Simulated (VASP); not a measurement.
# MnO2 (P4_2/mnm) in VASP: a series of runs

The runs below take MnO2 through single point, with r2SCAN, PBE.

Everything below comes from runs of VASP 6.6.1. Logs are shortened: lines on timing, memory, paths and dates and some standing lists are left out, and cuts for length are marked.

**1. The cell of the first run**

It takes space group P4_2/mnm (No. 136, tetragonal). Conventional cell: a = 4.430 Å, b = 4.430 Å, c = 2.886 Å, α = 90.00°, β = 90.00°, γ = 90.00°. Within 2.5 Å of Mn (site symmetry mmm) lie 6 O at 1.89 to 1.91 Å. Within 2.5 Å of O (site symmetry m2m) lie 3 Mn at 1.89 to 1.91 Å and 1 O at 2.44 Å.

**2. Single point, r2SCAN, collinear spin, ferromagnetic start**

Input file POSCAR:

```
MnO2
1.0
    4.4295611541      0.0000000000      0.0000000000
    0.0000000000      4.4295611541      0.0000000000
    0.0000000000      0.0000000000      2.8860657645
Mn O
2 4
Direct
    0.5000000000      0.5000000000      0.5000000000
    0.0000000000      0.0000000000      0.0000000000
    0.8049161500      0.1950838500      0.5000000000
    0.6950838500      0.6950838500      0.0000000000
    0.1950838500      0.8049161500      0.5000000000
    0.3049161500      0.3049161500      0.0000000000
```

Input file INCAR.step1:

```
SYSTEM = MnO2
PREC     = Accurate       ! precision mode
ENCUT    = 520            ! plane-wave cutoff, eV
ISMEAR   = -1             ! smearing method
SIGMA    = 0.05           ! smearing width, eV
LREAL    = .FALSE.        ! projectors in reciprocal space
LASPH    = .TRUE.         ! aspherical terms in the spheres
NELM     = 150            ! most SCF steps
ISPIN    = 2              ! spin polarisation
MAGMOM   = 4 4 0 0 0 0    ! initial moments
LMAXMIX  = 4              ! l up to which the mixer works
NBANDS   = 38             ! bands
GGA      = PE             ! functional
ALGO     = Normal         ! electronic algorithm
EDIFF    = 1E-4           ! SCF threshold, eV
LWAVE    = .TRUE.         ! write WAVECAR
LCHARG   = .FALSE.        ! write CHGCAR
```

Input file INCAR.step2:

```
SYSTEM = MnO2
PREC     = Accurate       ! precision mode
ENCUT    = 520            ! plane-wave cutoff, eV
EDIFF    = 1E-7           ! SCF threshold, eV
ISMEAR   = -1             ! smearing method
SIGMA    = 0.05           ! smearing width, eV
LREAL    = .FALSE.        ! projectors in reciprocal space
LASPH    = .TRUE.         ! aspherical terms in the spheres
NELM     = 150            ! most SCF steps
ALGO     = Normal         ! electronic algorithm
ISIF     = 2              ! what is computed and relaxed
LWAVE    = .FALSE.        ! write WAVECAR
LCHARG   = .FALSE.        ! write CHGCAR
ISPIN    = 2              ! spin polarisation
MAGMOM   = 4 4 0 0 0 0    ! initial moments
LORBIT   = 11             ! projections on sites
LMAXMIX  = 4              ! l up to which the mixer works
METAGGA  = R2SCAN         ! meta-GGA
LMIXTAU  = .TRUE.       
NBANDS   = 38             ! bands
ISTART   = 1
```

Input file KPOINTS:

```
regular mesh
0
G
  6 6 9
  0 0 0
```

Potentials or basis: VASP PAW PBE potentials, release 64 (Mn_pv, O).

Launch:

```sh
> cat potpaw_PBE.64/Mn_pv/POTCAR potpaw_PBE.64/O/POTCAR > POTCAR
> cp INCAR.step1 INCAR
> mpirun -np 1 vasp_std > vasp.out
> cp INCAR.step2 INCAR
> mpirun -np 1 vasp_std > vasp.out
```

OUTCAR:

```text
SYSTEM = MnO2
   PREC = Accurate
   ENCUT = 520
   EDIFF = 1E-7
   ISMEAR = -1
   LREAL = .FALSE.
   LASPH = .TRUE.
   NELM = 150
   ISIF = 2
   ISPIN = 2
   LORBIT = 11
   METAGGA = R2SCAN
   ISTART = 1

 ion  position               nearest neighbor table
   1  0.500  0.500  0.500-   4 1.89   6 1.89   4 1.89   6 1.89   5 1.91   3 1.91
   2  0.000  0.000  0.000-   3 1.89   5 1.89   3 1.89   5 1.89   4 1.91   6 1.91
   3  0.805  0.195  0.500-   2 1.89   2 1.89   1 1.91
   4  0.695  0.695  0.000-   1 1.89   1 1.89   2 1.91
   5  0.195  0.805  0.500-   2 1.89   2 1.89   1 1.91
   6  0.305  0.305  0.000-   1 1.89   1 1.89   2 1.91

  LATTYP: Found a simple tetragonal cell.
 ALAT       =     4.4295611541
 C/A-ratio  =     0.6515466576

  Lattice vectors:

 A1 = (   4.4295611541,   0.0000000000,   0.0000000000)
 A2 = (   0.0000000000,   4.4295611541,   0.0000000000)
 A3 = (   0.0000000000,   0.0000000000,   2.8860657645)

Analysis of symmetry for initial positions (statically):
=====================================================================
 Subroutine PRICEL returns:
 Original cell was already a primitive cell.

 Routine SETGRP: Setting up the symmetry group for a
 simple tetragonal supercell.

 Subroutine GETGRP returns: Found 16 space group operations
 (whereof  8 operations were pure point group operations)
 out of a pool of 16 trial point group operations.

The static configuration has the point symmetry D_2h.
 The point group associated with its full space group is D_4h.

Analysis of symmetry for dynamics (positions and initial velocities):
=====================================================================
 Subroutine PRICEL returns:
 Original cell was already a primitive cell.

 Routine SETGRP: Setting up the symmetry group for a
 simple tetragonal supercell.

 Subroutine GETGRP returns: Found 16 space group operations
 (whereof  8 operations were pure point group operations)
 out of a pool of 16 trial point group operations.

The dynamic configuration has the point symmetry D_2h.
 The point group associated with its full space group is D_4h.

Analysis of structural, dynamic, and magnetic symmetry:
=====================================================================
 Subroutine PRICEL returns:
 Original cell was already a primitive cell.

 Routine SETGRP: Setting up the symmetry group for a
 simple tetragonal supercell.

 Subroutine GETGRP returns: Found 16 space group operations
 (whereof  8 operations were pure point group operations)
 out of a pool of 16 trial point group operations.

The overall configuration has the point symmetry D_2h.
 The point group associated with its full space group is D_4h.

 Subroutine INISYM returns: Found 16 space group operations
 (whereof  8 operations are pure point group operations),
 and found     1 'primitive' translations

----------------------------------------------------------------------------------------

                                     Primitive cell

  volume of cell :      56.6275

  direct lattice vectors                    reciprocal lattice vectors
     4.429561154  0.000000000  0.000000000     0.225755998  0.000000000  0.000000000
     0.000000000  4.429561154  0.000000000     0.000000000  0.225755998  0.000000000
     0.000000000  0.000000000  2.886065765     0.000000000  0.000000000  0.346492451

  length of vectors
     4.429561154  4.429561154  2.886065765     0.225755998  0.225755998  0.346492451

  position of ions in fractional coordinates (direct lattice)
     0.500000000  0.500000000  0.500000000
     0.000000000  0.000000000  0.000000000
     0.804916150  0.195083850  0.500000000
     0.695083850  0.695083850  0.000000000
     0.195083850  0.804916150  0.500000000
     0.304916150  0.304916150  0.000000000

  ion indices of the primitive-cell ions
   primitive index   ion index
                 1           1
                 2           2
                 3           3
                 4           4
                 5           5
                 6           6

----------------------------------------------------------------------------------------
[... 49 lines left out ...]
  0.333333  0.000000  0.222222      8.000000
  0.500000  0.000000  0.222222      4.000000
 [... further k-points ...]
   k-points           NKPTS =     50   k-points in BZ     NKDIM =     50   number of bands    NBANDS=     38
   number of dos      NEDOS =    301   number of ions     NIONS =      6
   total plane-waves  NPLWV =  31104
   dimension x,y,z NGX =    36 NGY =   36 NGZ =   24
   dimension x,y,z NGXF=    72 NGYF=   72 NGZF=   48
   ions per type =               2   4
   NGX,Y,Z   is equivalent  to a cutoff of  13.51, 13.51, 13.82 a.u.
   NGXF,Y,Z  is equivalent  to a cutoff of  27.02, 27.02, 27.65 a.u.
 SYSTEM =  MnO2
   PREC   = accura    normal or accurate (medium, high low for compatibility)
   ISTART =      1    job   : 0-new  1-cont  2-samecut
   ICHARG =      0    charge: 1-file 2-atom 10-const
   ISPIN  =      2    spin polarized calculation?
   LNONCOLLINEAR =      F non collinear calculations
   LSORBIT =      F    spin-orbit coupling
   LASPH  =      T    aspherical Exc in radial PAW
   ENCUT  =  520.0 eV  38.22 Ry    6.18 a.u.   8.24  8.24  5.37*2*pi/ulx,y,z
   NELM   =    150;   NELMIN=  2; NELMDL=  0     # of ELM steps
   EDIFF  = 0.1E-06   stopping-criterion for ELM
   LREAL  =      F    real-space projection
   EDIFFG = 0.1E-05   stopping-criterion for IOM
   NSW    =      0    number of steps for IOM
   IBRION =     -1    ionic relax: 0-MD 1-quasi-New 2-CG
   NFREE  =      0    steps in history (QN), initial steepest desc. (CG)
   ISIF   =      2    stress and relaxation
   ISYM   =      2    0-nonsym 1-usesym 2-fastsym
   POTIM  = 0.5000    time-step for ionic-motion
   TEBEG  =    0.0;   TEEND  =   0.0 temperature during run
   PSTRESS=    0.0 pullay stress
   NELECT =      50.0000    total number of electrons
   NUPDOWN=      -1.0000    fix difference up-down
   EMIN   =  10.00;   EMAX   =-10.00  energy-range for DOS
   EFERMI =   0.00;   METHOD = LEGACY
   ISMEAR =    -1;   SIGMA  =   0.05  broadening in eV -4-tet -1-fermi 0-gaus
   EFERMI_NEDOS =   21; number of points for ismear=-14 and -15
   IALGO  =     38    algorithm
   IMIX   =      4    mixing-type and parameters
     AMIX     =   0.40;   BMIX     =  1.00
     AMIX_MAG =   1.60;   BMIX_MAG =  1.00
  volume/ion in A,a.u.               =       9.44        63.69
  Fermi-wavevector in a.u.,A,eV,Ry     =   1.570564  2.967936 33.561098  2.466671
  Thomas-Fermi vector in A             =   2.672278
   LORBIT       =     11    0 simple, 1 ext, 2 COOP (PROOUT), +10 PAW based schemes
   METAGGA = R2SCAN    functional components
   LHFCALC =     F    Hartree Fock is set to
   AEXX    =    0.0000 exact exchange contribution
   IVDW    =     0    specifies the selected vdW correction
   LEPSILON=     F    determine dielectric tensor
   LRPA    =     F    only Hartree local field effects (RPA)
 spin polarized calculation
  energy-cutoff  :      520.00
  volume of cell :       56.63
 maximum number of plane-waves:      1543
 NGX is ok and might be reduce to    36

 number of electron      49.9999971 magnetization       6.0037319

 Free energy of the ion-electron system (eV)
  ---------------------------------------------------
  ext. energy  EPLUGINS =         0.00000000
  ---------------------------------------------------
  free energy    TOTEN  =       -65.38979617 eV

  energy without entropy =      -65.38923038  energy(sigma->0) =      -65.38951327

 E-fermi :   4.6528     XC(G=0): -12.7404

 val. band max:        4.6156868083   @ k =   0.0000   0.0000   0.0000
 cond. band min:       4.8700876520   @ k =   0.0000   0.0000   0.1111
 fundamental gap:      0.2544008437
 Fermi energy:         4.6527772274

 spin component 1

 k-point     1 :       0.0000    0.0000    0.0000
  band No.  band energies     occupation
      1     -48.2418      1.00000
      2     -48.2350      1.00000
      3     -48.1919      1.00000
      4     -48.1919      1.00000
      5     -48.1404      1.00000
      6     -48.1404      1.00000
[... 949 lines left out ...]
     36      19.3550      0.00000
     37      21.1216      0.00000

 [... further k-points ...]

 spin component 2

 k-point     1 :       0.0000    0.0000    0.0000
  band No.  band energies     occupation
      1     -44.2236      1.00000
      2     -44.2143      1.00000
      3     -44.1562      1.00000
      4     -44.1562      1.00000
      5     -44.0879      1.00000
      6     -44.0879      1.00000
[... 949 lines left out ...]
     36      20.1602      0.00000
     37      21.7073      0.00000

 [... further k-points ...]

 [bands above 37 left out]

------------------------ aborting loop because EDIFF is reached ----------------------------------------

  FORCE on cell =-STRESS in cart. coord.  units (eV):
  Direction    XX          YY          ZZ          XY          YZ          ZX
  --------------------------------------------------------------------------------------
  -------------------------------------------------------------------------------------
  Total       -1.5560969     -1.5560969     -1.9435553      0.0000000      0.0000000      0.0000000
  in kB      -44.0270513    -44.0270513    -54.9895110      0.0000000      0.0000000      0.0000000
  external PRESSURE =     -47.6812045 kB  Pullay stress =       0.0000000 kB

 VOLUME and BASIS-vectors are now :
 -----------------------------------------------------------------------------
  energy-cutoff  :      520.00
  volume of cell :       56.63
      direct lattice vectors                 reciprocal lattice vectors
     4.429561154  0.000000000  0.000000000     0.225755998  0.000000000  0.000000000
     0.000000000  4.429561154  0.000000000     0.000000000  0.225755998  0.000000000
     0.000000000  0.000000000  2.886065765     0.000000000  0.000000000  0.346492451

 POSITION                                       TOTAL-FORCE (eV/Angst)
 -----------------------------------------------------------------------------------
      2.21478      2.21478      1.44303         0.000000      0.000000      0.000000
      0.00000      0.00000      0.00000         0.000000      0.000000      0.000000
      3.56543      0.86414      1.44303         0.073831     -0.073831      0.000000
      3.07892      3.07892      0.00000        -0.073831     -0.073831      0.000000
      0.86414      3.56543      1.44303        -0.073831      0.073831      0.000000
      1.35064      1.35064      0.00000         0.073831      0.073831      0.000000
 -----------------------------------------------------------------------------------
    total drift:                                0.000000      0.000000      0.000000

  FREE ENERGIE OF THE ION-ELECTRON SYSTEM (eV)
  ---------------------------------------------------
  free  energy   TOTEN  =       -65.3897961659 eV

  energy  without entropy=      -65.3892303762  energy(sigma->0) =      -65.38951327

 total charge

# of ion       s       p       d       tot
------------------------------------------
    1        0.373   6.449   4.807  11.629
    2        0.373   6.449   4.807  11.629
    3        1.573   3.487   0.000   5.060
    4        1.573   3.487   0.000   5.060
    5        1.573   3.487   0.000   5.060
    6        1.573   3.487   0.000   5.060
--------------------------------------------------
tot          7.036  26.849   9.613  43.498

 magnetization (x)

# of ion       s       p       d       tot
------------------------------------------
    1        0.016   0.027   2.785   2.828
    2        0.016   0.027   2.785   2.828
    3        0.001   0.045   0.000   0.046
    4        0.001   0.045   0.000   0.046
    5        0.001   0.045   0.000   0.046
    6        0.001   0.045   0.000   0.046
--------------------------------------------------
tot          0.035   0.236   5.569   5.840
```

Wall time 9.2 min (1 thread of Intel Xeon Platinum 8375C at 2.90GHz (Ice Lake), shared host); peak memory 0.31 GiB.

Results:

```yaml
Free_energy: -65.3898 eV
Pressure: -4.8 GPa
Largest_force: 0.104 eV/Å
Band_gap_on_the_k_mesh: 0.01 eV
Net_moment: 6.00 μB per cell
Site_moments: Mn +2.83; O +0.05 μB
Valence_electrons_inside_the_program's_atomic_spheres: Mn 11.63; O 5.06
```

Forces on the atoms (eV/Å):
```
Mn   0.000  0.000  0.000
Mn   0.000  0.000  0.000
O    0.074 -0.074  0.000
O   -0.074 -0.074  0.000
O   -0.074  0.074  0.000
O    0.074  0.074  0.000
```

Levels at points of the mesh, in eV from the valence-band top:
Spin up:
| k point | band 25 | band 26 | band 27 | band 28 | band 29 | band 30 | band 31 | band 32 |
| --- | --- | --- | --- | --- | --- | --- | --- | --- |
| (0.00, 0.00, 0.00) | -0.96 | -0.96 | -0.57 | -0.48 | 0.01 | 3.08 | 3.08 | 3.74 |
| (0.50, 0.00, 0.00) | -1.49 | -1.49 | -0.91 | -0.91 | 2.52 | 2.52 | 2.88 | 2.88 |
| (0.50, 0.50, 0.00) | -1.85 | -1.85 | -0.20 | -0.20 | 1.68 | 1.68 | 3.04 | 3.04 |
Spin down:
```
           k point  band 19  band 20  band 21  band 22  band 23  band 24  band 25  band 26
(0.00, 0.00, 0.00)    -1.44    -0.68    -0.68     0.00     1.02     1.31     1.49     1.49
(0.50, 0.00, 0.00)    -2.60    -2.60    -0.89    -0.89     1.70     1.70     2.08     2.08
(0.50, 0.50, 0.00)    -2.32    -2.32    -1.69    -1.69     1.02     1.02     1.49     1.49
```

Caveat: the cell stands under tension; the smearing spreads over this small gap; the PAW data sets were made with another functional, which shifts forces and pressure a little; the run started ferromagnetic, and an antiferromagnetic order may lie lower in energy. A k mesh can miss the band edges.

**3. Single point, PBE**

This run uses another cell than the first one, of 9.25 Å³/atom.

Input file INCAR:

```
SYSTEM = MnO2
ALGO = Normal
EDIFF = 1E-7
ENCUT = 520
GGA = PE
ISIF = 2
ISMEAR = -1
LASPH = .True.
LCHARG = .False.
LREAL = .False.
LWAVE = .False.
NBANDS = 34
NELM = 100
PREC = Accurate
SIGMA = 0.05
```

Input file KPOINTS:

```
k-points
0
Gamma
  6 6 9
  0 0 0
```

Edit POSCAR of step 2 so:

```diff
@@ -2,5 +2,5 @@
 1.0
-    4.4295611541      0.0000000000      0.0000000000
-    0.0000000000      4.4295611541      0.0000000000
-    0.0000000000      0.0000000000      2.8860657645
+    4.4004184607      0.0000000000      0.0000000000
+    0.0000000000      4.4004184607      0.0000000000
+    0.0000000000      0.0000000000      2.8670779400
 Mn O
```

Potentials or basis: VASP PAW PBE potentials, release 64 (Mn_pv, O).

Launch:

```sh
> cat potpaw_PBE.64/Mn_pv/POTCAR potpaw_PBE.64/O/POTCAR > POTCAR
> mpirun -np 1 vasp_std > vasp.out
```

Wall time 2.2 min (1 thread of Intel Xeon 8259CL, shared host); peak memory 0.22 GiB.

It converged, with:

| Quantity | Value |
| --- | --- |
| Free energy | -46.4429 eV |
| Pressure | -4.9 GPa |
| Largest force | 0.282 eV/Å |
| Band gap on the k mesh | zero (bands 25 and 26 overlap by 0.95 eV) |

Forces in eV/Å, atoms in the order of the input:
```
Mn   0.000  0.000  0.000
Mn   0.000  0.000  0.000
O   -0.200  0.200  0.000
O    0.200  0.200  0.000
O    0.200 -0.200  0.000
O   -0.200 -0.200  0.000
```

Stress tensor (GPa, compression positive):
```
-3.07  0.00  0.00
 0.00 -3.07  0.00
 0.00  0.00 -8.43
```

Levels at points of the mesh, in eV from the Fermi level:
| k point | band 23 | band 24 | band 25 | band 26 | band 27 | band 28 |
| --- | --- | --- | --- | --- | --- | --- |
| (0.00, 0.00, 0.00) | -0.99 | -0.65 | -0.65 | -0.59 | -0.48 | 1.04 |
| (0.50, 0.00, 0.00) | -0.28 | -0.28 | -0.03 | -0.03 | 0.56 | 0.56 |
| (0.50, 0.50, 0.00) | -0.92 | -0.92 | -0.64 | -0.64 | 1.00 | 1.00 |

Caveat: the stress differs along the axes, from -8 to -3 GPa; the run has no spin polarisation; semilocal functionals often make such compounds metallic where correlation or magnetic order opens a gap, which also shifts bond lengths. With open d or f shells a metallic result of PBE can be an artefact of self-interaction; +U or a hybrid may open a gap.

**4. Single point, PBE, collinear spin, antiferromagnetic start**

This run uses another cell than the first one, of 9.25 Å³/atom.

Input file INCAR:

```
SYSTEM = MnO2
PREC = Accurate
ENCUT = 520
EDIFF = 1E-6
ISMEAR = -1
SIGMA = 0.05
LREAL = .FALSE.
LASPH = .TRUE.
NELM = 150
ALGO = Normal
ISIF = 2
LWAVE = .FALSE.
LCHARG = .FALSE.
ISPIN = 2
MAGMOM = 4 -4 0 0 0 0
LORBIT = 11
LMAXMIX = 4
GGA = PE
NBANDS = 38
```

Input file KPOINTS:

```
regular mesh
0
G
  6 6 9
  0 0 0
```

POSCAR is that of step 3.

Launch:

```sh
> cat potpaw_PBE.64/Mn_pv/POTCAR potpaw_PBE.64/O/POTCAR > POTCAR
> mpirun -np 1 vasp_std > vasp.out
```

It took 4.9 min on 1 thread of Intel Xeon 8259CL, shared host; peak memory 0.29 GiB.

The run converged. Its results:

| Item | Value |
| --- | --- |
| Free energy | -47.9113 eV |
| Pressure | 3.9 GPa |
| Largest force | 0.155 eV/Å |
| Band gap on the k mesh | zero (filled and empty bands overlap) |
| Net moment | 0.00 μB per cell |
| Site moments | Mn +2.50, -2.50; O -0.05, +0.05 (each value once) μB |
| Valence electrons inside the program's atomic spheres | Mn 11.74; O 5.03 |

Forces on the atoms (eV/Å):
```
Mn   0.000  0.000  0.000
Mn   0.000  0.000  0.000
O   -0.109  0.109  0.000
O    0.109  0.109  0.000
O    0.109 -0.109  0.000
O   -0.109 -0.109  0.000
```

Levels at points of the mesh, in eV from the Fermi level:
Spin up:
```csv
k point,band 21,band 22,band 23,band 24,band 25,band 26,band 27,band 28,band 29,band 30
"(0.00, 0.00, 0.00)",-1.66,-1.60,-1.14,-1.08,-0.45,-0.21,0.35,1.14,1.95,3.19
"(0.50, 0.00, 0.00)",-1.92,-1.48,-1.46,-1.29,-0.53,0.81,1.14,1.76,2.40,2.64
"(0.50, 0.50, 0.00)",-2.38,-2.26,-2.06,-2.03,-0.28,0.17,0.35,2.13,2.21,2.97
```
Spin down:
```
           k point  band 23  band 24  band 25  band 26  band 27  band 28
(0.00, 0.00, 0.00)    -1.14    -1.08    -0.45    -0.21     0.35     1.14
(0.50, 0.00, 0.00)    -1.46    -1.29    -0.53     0.81     1.14     1.76
(0.50, 0.50, 0.00)    -2.06    -2.03    -0.28     0.17     0.35     2.13
```

Caveat: the cell stands under pressure; semilocal functionals often make such compounds metallic where correlation or magnetic order opens a gap, which also shifts bond lengths.

(Continued in part 2 of 2.)

The gap in the log of VASP goes by the Fermi energy; the results here count the filled bands.